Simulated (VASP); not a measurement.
## Al: relaxation of cell and atoms with PBEsol

Crystal: Al.

```
Al
1.0
     0.00000    2.49499    2.49499
     2.49499    0.00000    2.49499
     2.49499    2.49499    0.00000
Al
2
Cartesian
  -0.6237 -0.6237 -0.6237
  0.6237 0.6237 0.6237
```

This isn't the form of Al at room conditions, which is fcc.

| Property | Result |
| --- | --- |
| Program | VASP 6.6.1 |
| Task | relaxation of cell and atoms |
| Functional | PBEsol |
| Potentials or basis | VASP PAW PBE potentials, release 64 (Al) |
| Cutoff | 500 eV |
| k mesh | 14 × 14 × 14 |
| Occupations | fermi-dirac, width 0.05 eV |
| Spin | no spin polarisation |
| Target pressure | 63 GPa |
| Dipole correction | no |
| Further INCAR settings | ALGO = Normal; EDIFF = 1e-07; IBRION = 2; EDIFFG = -0.005; NSW = 32; ISIF = 3 |

```
Relaxed volume                                             : 15.56 Å³/atom
Relaxed cell                                               : a = 3.531 Å, b = 3.531 Å, c = 3.531 Å, α = 60.00°, β = 60.00°, γ = 60.00°
Space group after relaxing (to 0.1 Å)                      : Fd-3m (No. 227)
Energy change on relaxing (the run minimises the enthalpy) : -13.3 meV/atom
Ionic steps                                                : 3
Pressure after relaxing                                    : 63.0 GPa
Band gap on the k mesh                                     : zero (bands 3 and 4 overlap by 6.18 eV)
```

Step by step:
| step | energy change (eV) | largest force (eV/Å) | pressure (GPa) | volume (Å³) |
| --- | --- | --- | --- | --- |
| 1 | 0.0000 | 0.0000 | 63.50 | 31.06 |
| 2 | -0.0859 | 0.0000 | 61.90 | 31.28 |
| 3 | -0.0266 | 0.0000 | 63.01 | 31.13 |

Final structure:
```xyz
2
Lattice="0.0000 2.4968 2.4968 2.4968 0.0000 2.4968 2.4968 2.4968 0.0000" Properties=species:S:1:pos:R:3 pbc="T T T"
Al    4.3694    4.3694    4.3694
Al    0.6242    0.6242    0.6242
```

Levels at points of the mesh, in eV from the Fermi level:
| k point | band 1 | band 2 | band 3 | band 4 | band 5 | band 6 | band 7 |
| --- | --- | --- | --- | --- | --- | --- | --- |
| (0.00, 0.00, 0.00) | -10.88 | 3.41 | 3.41 | 3.41 | 5.12 | 5.12 | 5.12 |
| (0.50, 0.00, 0.00) | -7.26 | -5.86 | 2.05 | 2.05 | 4.77 | 4.77 | 5.95 |
| (0.50, 0.50, 0.00) | -5.34 | -5.34 | -0.59 | -0.59 | 1.83 | 1.83 | 13.71 |

Run time: 40 s on 1 thread of Intel Xeon 8481C, on a shared host, peak memory 0.16 GiB.

Caveat: the cell is relaxed towards a set pressure, so the run minimises the enthalpy, not the energy; the PAW data sets were made with another functional, which shifts forces and pressure a little.
